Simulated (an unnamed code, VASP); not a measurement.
# PbCClF2: VASP beside the unnamed code

```
CELL_PARAMETERS angstrom
3.00637 2.97111 0.00000
3.00637 -2.97111 0.00000
0.86947 0.00000 -9.49510
ATOMIC_POSITIONS crystal
C 0.63300 0.36700 0.50000
C 0.36700 0.63300 0.50000
Cl 0.27300 0.27300 0.88110
Cl 0.72700 0.72700 0.11890
F 0.78800 0.32800 0.61090
F 0.67200 0.21200 0.38910
F 0.21200 0.67200 0.38910
F 0.32800 0.78800 0.61090
Pb 0.77320 0.77320 0.77700
Pb 0.22680 0.22680 0.22300
```

Alike in both runs: task single point; functional r2SCAN; k mesh 4 × 4 × 2; no spin polarisation.

```csv
,VASP,unnamed code
version,VASP 6.6.1,unnamed code
potentials or method,"VASP PAW PBE potentials, release 64 (C, Cl, F, Pb_d)",PAW plane waves
plane-wave cutoff (eV),520,500
occupations,"fermi-dirac, width 0.1 eV",fermi-dirac
valence electrons in the cell,78,78
```

|  | VASP | unnamed code | unnamed code less VASP |
| --- | --- | --- | --- |
| gap on the k mesh at the Fermi level (eV) | none | none | - |
| pressure (GPa) | 9.0 | 8.2 | -0.83 |
| traceless stress, the component that is largest in VASP (GPa) | 8.58 | 7.36 | -1.215 |
| rms of the force components (eV/Å) | 3.366 | 3.183 | -0.1827 |

VASP's potentials were made for PBE, not for r2SCAN. Atom by atom the forces differ by 0.298 eV/Å (rms over components). A gap of «none» marks a metal or a gap that the smearing closes.

The k mesh is coarse, so the values compare programs but aren't converged. Neither program's run includes spin-orbit coupling.

Cost of the runs:

- unnamed code: 24 s of wall time on 1 thread of an Arm Neoverse V1, started by `dft run input.yaml --threads 1 --pin off --max-ram 2560MiB --backend cpu --events-out ev --progress --plain --runs-dir out`.

Each run was timed once on a shared host, so it is rough. A run may also have computed things that aren't shown. The unnamed code was a development build.
